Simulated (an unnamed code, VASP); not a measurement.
CsTa in VASP and in the unnamed code

The input POSCAR:

```
CsTa
1.0
    4.0393460000      0.0000000000      0.0000000000
    0.0000000000      4.0393460000      0.0000000000
    0.0000000000      0.0000000000      4.0393460000
Cs Ta
1 1
Direct
    0.0000000000      0.0000000000      0.0000000000
    0.5000000000      0.5000000000      0.5000000000
```

Contents of INCAR.step1:

```
ALGO = Normal
EDIFF = 1E-4
ENCUT = 520
GGA = PE
ISMEAR = -1
LASPH = True
LCHARG = False
LREAL = False
LWAVE = True
NBANDS = 17
NELM = 60
PREC = Accurate
SIGMA = 0.1
```

Contents of INCAR.step2:

```
ALGO = Normal
EDIFF = 1E-7
ENCUT = 520
ISIF = 2
ISMEAR = -1
ISTART = 1
LASPH = True
LCHARG = False
LMIXTAU = True
LREAL = False
LWAVE = False
METAGGA = R2SCAN
NBANDS = 17
NELM = 60
PREC = Accurate
SIGMA = 0.1
```

Contents of KPOINTS:

```
k-points
0
Gamma
  8 8 8
```

Input for the unnamed code:

```yaml
crystal:
  lattice:
    - [4.039346, 0.0, 0.0]
    - [0.0, 4.039346, 0.0]
    - [0.0, 0.0, 4.039346]
  atoms:
    - { symbol: Cs, position: [0.0, 0.0, 0.0] }
    - { symbol: Ta, position: [0.5, 0.5, 0.5] }
  symmetry: { tolerance: 0.0003 }
kpoints:
  mp_grid: { grid: [8, 8, 8], shift: [0, 0, 0] }
  band_path:
    path:
      - [0.0, 0.0, 0.0]
      - [0.0, 0.5, 0.0]
      - [0.5, 0.5, 0.0]
      - [0.0, 0.0, 0.0]
      - [0.5, 0.5, 0.5]
      - [0.0, 0.5, 0.0]
      - [0.5, 0.5, 0.5]
      - [0.5, 0.5, 0.0]
    npoints: 8
magnetization:
  spin_polarized: false
scf:
  occupations: { method: fermi_dirac }
  lower_state_search: "off"
  max_iter: 200
hamiltonian:
  pseudopotentials: { kind: paw }
  xc: r2scan
basis:
  ecutwfc: 500
  fft_grid_basis: typed
output:
  forces: true
  stress: true
  eigenvalues: true
  bader: true
  populations: true
  elf: true
  write_potential: true
  volumetric_format: npy
  dos:
    e_range: [-12, 8]
    de: 0.05
    projected: { site_lists: { Cs: [Cs], Ta: [Ta] } }
checkpoint:
  read: saved_state
```

Alike in both runs: task single point; functional r2SCAN; k mesh 8 × 8 × 8; no spin polarisation.

|  | VASP | unnamed code |
| --- | --- | --- |
| version | VASP 6.6.1 | unnamed code |
| potentials or method | VASP PAW PBE potentials, release 64 (Cs_sv, Ta_pv) | PAW plane waves |
| plane-wave cutoff (eV) | 520 | 500 |
| occupations | fermi-dirac, width 0.1 eV | fermi-dirac |
| valence electrons in the cell | 20 | 22 |

VASP gave:

| Property | Result |
| --- | --- |
| pressure (GPa) | -2.4 |

Q: Estimate the unnamed code's values.

A: Pressure (GPa): -2.7.

VASP's potentials were made for PBE, not for r2SCAN. VASP's potentials hold 20 valence electrons a cell and the unnamed code's 22, so a difference there can come from the potentials and not from the codes.

Spin-orbit coupling is off throughout.
